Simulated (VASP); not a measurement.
PtSeO, a slab with vacuum:

```xyz
3
Lattice="3.4379 0.0000 0.0000 -1.7190 2.9773 0.0000 0.0000 0.0000 29.2964" Properties=species:S:1:pos:R:3 pbc="T T T"
Pt    0.0000    0.0000    9.1246
O     0.0000    1.9849   10.0624
Se    1.7190    0.9924    7.8131
```

Base run:

```yaml
Program: VASP 6.6.1
Functional: r2SCAN
Potentials_or_basis: VASP PAW PBE potentials, release 64 (Pt, O, Se)
Cutoff: 520 eV
k_mesh: 12 × 12 × 1
Occupations: gaussian, width 0.01 eV
Spin: no spin polarisation
```

Its results: band gap on the k mesh 1.00 eV (least direct gap 1.42 eV); largest force 0.044 eV/Å.

Q: The run is repeated on the same cell with these changes: functional from r2SCAN to LDA; potentials or basis from VASP PAW PBE potentials, release 64 (Pt, O, Se) to VASP PAW LDA potentials, release 64 (Pt, O, Se). What comes out?

A: Band gap on the k mesh 0.74 eV (least direct gap 1.12 eV); largest force 0.475 eV/Å.

Caveats: spin-orbit coupling is left out, which moves the levels of the heavy elements; the PAW data sets were made with another functional, which shifts forces and pressure a little (at least some runs).

A k mesh can miss the band edges.

Wall time of the runs with 3 atoms in the input: LDA single point, 2.3 min; r2SCAN single point, 9.8 min. They ran on one MPI rank of Intel Xeon 6975P-C (Granite Rapids). Launch command: `mpirun -np 1 vasp_std > vasp.out`. Each time covers all that its run computed. The hosts were shared with other jobs.
